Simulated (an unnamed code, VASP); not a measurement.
Na: VASP beside the unnamed code

```
Na
1.0
    -2.10682    2.10682    2.10682
     2.10682   -2.10682    2.10682
     2.10682    2.10682   -2.10682
Na
1
Cartesian
  0.0000 0.0000 0.0000
```

Alike in both runs: task single point; functional LDA; k mesh 18 × 18 × 18; occupations fermi-dirac, width 0.1 eV; no spin polarisation.

|  | VASP | unnamed code |
| --- | --- | --- |
| version | VASP 6.6.1 | unnamed code |
| potentials or method | VASP PAW LDA potentials, release 64 (Na_pv), cutoff 520 eV | plane waves (420 eV) with PAW, scalar-relativistic |
| valence electrons in the cell | 7 | 9 |

The unnamed code gave:

| Property | Result |
| --- | --- |
| pressure (GPa) | -0.8 |

Problem. Estimate VASP's values.

Solution. Pressure (GPa): -0.9.

LDA's correlation is that of Perdew and Zunger in VASP and of Perdew and Wang (1992) in the unnamed code. VASP's potentials hold 7 valence electrons a cell and the unnamed code's 9, so a difference there can come from the potentials and not from the codes.
